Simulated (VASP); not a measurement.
Input of a VASP 6.6.1 run:

INCAR

```
PREC     = Accurate       # precision mode
ENCUT    = 400            # plane-wave cutoff, eV
EDIFF    = 1E-6           # SCF threshold, eV
ISMEAR   = 0              # smearing method
SIGMA    = 0.04           # smearing width, eV
LREAL    = False          # projectors in reciprocal space
LASPH    = True           # aspherical terms in the spheres
NELM     = 120            # most SCF steps
ALGO     = Normal         # electronic algorithm
ISIF     = 2              # what is computed and relaxed
LWAVE    = False          # write WAVECAR
LCHARG   = False          # write CHGCAR
LDIPOL   = True         
IDIPOL   = 3            
DIPOL    = 0.5 0.5 0.366
GGA      = PS             # functional
IVDW     = 12             # dispersion correction
NBANDS   = 20             # bands
GGA_COMPAT= False        
NELMDL   = -8
```

The input KPOINTS:

```
regular mesh
0
Gamma
  12 12 1
```

The input POSCAR:

```
WSe2
1.0
    3.2080239989      0.0000000000      0.0000000000
   -1.6040119995      2.7782302790      0.0000000000
    0.0000000000      0.0000000000     24.7600000000
Se W
2 1
Direct
    0.6666666667      0.3333333333      0.2978295232
    0.6666666667      0.3333333333      0.4345188576
    0.3333333333      0.6666666667      0.3662008351
```

Potentials or basis: VASP PAW PBE potentials, release 64 (Se, W_sv).

Launch:

```sh
$ cat potpaw_PBE.64/Se/POTCAR potpaw_PBE.64/W_sv/POTCAR > POTCAR
$ mpirun -np 1 vasp_std > vasp.out
```

(1) Predict the dispersion energy per atom.

(2) What does it give for the band gap on the k mesh?

(3) Estimate the largest force.

## Answers

(1) -0.298 eV.

(2) 1.60 eV (least direct gap 1.96 eV).

(3) 0.099 eV/Å.

Caveat: the PAW data sets were made with another functional, which shifts forces and pressure a little; spin-orbit coupling is left out, which moves the levels of the heavy elements.

Time and hardware: the PBEsol+D3(BJ) single point behind this (3 atoms in its input) took 90 s (wall time) on one MPI rank of Intel Xeon Platinum 8259CL (Skylake/Cascade Lake). The host was shared, so the time is rough.
